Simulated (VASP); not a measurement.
Here is a VASP 6.6.1 calculation.

File POSCAR:

```
ZnSb2C
1.0
    7.6547581630      0.0000000000      0.0000000000
    0.0000000000      7.6547581630      0.0000000000
    0.0000000000      0.0000000000      5.9708967051
Zn Sb C
4 8 4
Direct
    0.0938434611      0.0070673689      0.0128841619
   -0.0312783232      0.5215920497     -0.0207975462
    0.4852052698      0.0030903654      0.0239511764
    0.5195213115      0.4851976928     -0.0116243846
   -0.0057774523      0.2582421231      0.2574990116
    0.2688578733      0.0024785891      0.6439103186
   -0.0132980034      0.7521383272      0.2721750317
    0.2393281356      0.5265343351      0.7214685185
    0.4990323559      0.2785297660      0.2932753800
    0.7769000501     -0.0166836100      0.7720957551
    0.4881834175      0.7322162086      0.3006114640
    0.7427232682      0.4811281979      0.7174749810
    0.2343910757      0.2713270564      0.4965910727
    0.2425863705      0.7286312489      0.4852783666
    0.7865782134      0.1897413307      0.5210616016
    0.7913347321      0.7210863991      0.5279999229
```

INCAR.step1

```
SYSTEM = ZnSb2C
PREC = Accurate
ENCUT = 520
ISMEAR = -1
SIGMA = 0.19
LREAL = Auto
LASPH = .True.
NELM = 80
NBANDS = 66
GGA = PE
ALGO = Normal
EDIFF = 1E-4
LWAVE = .True.
LCHARG = .False.
```

File INCAR.step2:

```
SYSTEM = ZnSb2C
PREC = Accurate
ENCUT = 520
EDIFF = 1E-6
ISMEAR = -1
SIGMA = 0.19
LREAL = Auto
LASPH = .True.
NELM = 80
ALGO = Normal
ISIF = 2
LWAVE = .False.
LCHARG = .True.
METAGGA = R2SCAN
LMIXTAU = .True.
LELF = .True.
LVHAR = .True.
NBANDS = 66
ISTART = 1
```

KPOINTS

```
regular mesh
0
Gamma
  2 2 2
  0 0 0
```

Potentials or basis: VASP PAW PBE potentials, release 64 (Zn, Sb, C).

The run is started by

```sh
$ cat potpaw_PBE.64/Zn/POTCAR potpaw_PBE.64/Sb/POTCAR potpaw_PBE.64/C/POTCAR > POTCAR
$ cp INCAR.step1 INCAR
$ mpirun -np 1 vasp_std > vasp.out
$ cp INCAR.step2 INCAR
$ mpirun -np 1 vasp_std > vasp.out
```

Question: What does it give for the largest force?

Answer: 3.345 eV/Å.

Question: Estimate the pressure.

Answer: 0.6 GPa.

Question: Estimate the band gap on the k mesh.

Answer: Zero (bands 52 and 53 overlap by 0.25 eV).

Stress tensor (GPa, compression positive):
```
 0.15 -0.05 -0.04
-0.05  0.58 -1.11
-0.04 -1.11  0.97
```

Caveat: the k points lie up to 0.53 Å⁻¹ apart; the atoms stand as in a frame of molecular dynamics; semilocal functionals underestimate gaps, and a narrow one can read as zero; the PAW data sets were made with another functional, which shifts forces and pressure a little; spin-orbit coupling is left out, which moves the levels of the heavy elements.

Time and hardware: the r2SCAN single point behind this (16 atoms in its input) needed 10 min of wall time on one MPI rank of AMD EPYC 9R45 (Zen 5). The host was shared with other jobs, which can slow a run.
